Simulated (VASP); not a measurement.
Write the native input for VASP 6.6.1 that does the following.

```yaml
Task: single point
Functional: PBE
Potentials_or_basis: VASP PAW PBE potentials, release 64 (Ga_d, Ge_d)
Cutoff: 500 eV
k_mesh: 4 × 4 × 4
Occupations: gaussian, width 0.1 eV
Spin: non-collinear spin, zero start, spin-orbit coupling
Starting_moments: "[[0.0, 0.0, 0.0], [0.0, 0.0, 0.0]] μB"
Dipole_correction: no
Further_INCAR_settings: ALGO = Normal; EDIFF = 1e-06; NBANDS = 39
```

The structure of GaGe lies in POSCAR:

```
GaGe
1.0
    0.0000000000      2.8978440000      2.8978440000
    2.8978440000      0.0000000000      2.8978440000
    2.8978440000      2.8978440000      0.0000000000
Ga Ge
1 1
Direct
    0.7500000000      0.7500000000      0.7500000000
    0.0000000000      0.0000000000      0.0000000000
```

The input as run:

INCAR

```
SYSTEM = GaGe
PREC = Accurate ; ENCUT = 500
EDIFF = 1E-6 ; ISMEAR = 0
SIGMA = 0.1 ; LREAL = .False.
LASPH = .True. ; NELM = 200
ALGO = Normal ; ISIF = 2
LWAVE = .False. ; LCHARG = .True.
MAGMOM = 0 0 0 0 0 0 ; LORBIT = 11
LSORBIT = .True. ; GGA_COMPAT = .False.
LORBMOM = .True. ; GGA = PE
LVHAR = .True. ; NBANDS = 39
```

KPOINTS

```
regular mesh
0
Gamma
  4 4 4
  0 0 0
```

Potentials or basis: VASP PAW PBE potentials, release 64 (Ga_d, Ge_d).

Run with:

```console
$ cat potpaw_PBE.64/Ga_d/POTCAR potpaw_PBE.64/Ge_d/POTCAR > POTCAR
$ mpirun -np 1 vasp_ncl > vasp.out
```

Results of the run:

```
Pressure                                              : -0.4 GPa
Net moment                                            : 0.00 μB per cell
Valence electrons inside the program's atomic spheres : Ga 11.64; Ge 12.32
```

Caveat: the k points lie up to 0.47 Å⁻¹ apart.

It took 29 s on 1 thread of Intel Xeon 8481C, on a shared host, peak memory 0.28 GiB.
